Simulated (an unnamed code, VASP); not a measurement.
**Si2GeO6 in VASP and in the unnamed code**

```
Si Ge O
1.0
     4.40282   -2.49952   -0.00073
     4.40282    2.49952   -0.00073
    -0.06254    0.00000    5.57251
Si Ge O
2 1 6
Cartesian
  2.3346 1.3286 1.8777
  6.4085 1.3286 3.6934
  4.4028 -0.1485 -0.0007
  4.9547 0.8650 4.2756
  1.8424 0.3209 3.0645
  3.7884 0.8650 1.2954
  3.0913 -1.1928 4.9182
  6.9007 0.3209 2.5066
  5.6518 -1.1928 0.6528
```

Alike in both runs: functional PBE; k mesh 6 × 6 × 4; no spin polarisation.

The unnamed code relaxed the structure, and its values are those at the end. VASP's run is a single point on that final structure, the one shown.

|  | VASP | unnamed code |
| --- | --- | --- |
| version | VASP 6.6.1 | unnamed code |
| potentials or method | VASP PAW PBE potentials, release 64 (Si, Ge_d, O) | scalar-relativistic, plane waves, PAW |
| plane-wave cutoff (eV) | 600 | 420 |
| occupations | gaussian, width 0.01 eV | fixed |
| valence electrons in the cell | 58 | 58 |

```csv
,VASP,unnamed code,unnamed code less VASP
gap on the k mesh at the Fermi level (eV),4.55,4.56,+0.010
least direct gap on the mesh (eV),4.73,4.74,+0.009
pressure (GPa),-0.3,0.0,+0.30
rms of the force components (eV/Å),0.030,0.000,-0.0297
```

Time and hardware:

- unnamed code: 49 s of wall time on 1 thread of an Intel Xeon 6975P-C (Granite Rapids), started by `dft run input.yaml --threads 1 --pin off --max-ram 2560MiB --backend cpu --events-out ev --progress --plain --runs-dir out`.

Each run was timed once on a shared host, so it is rough. The unnamed code's time covers its whole relaxation, of 5 steps. The unnamed code was a development build.
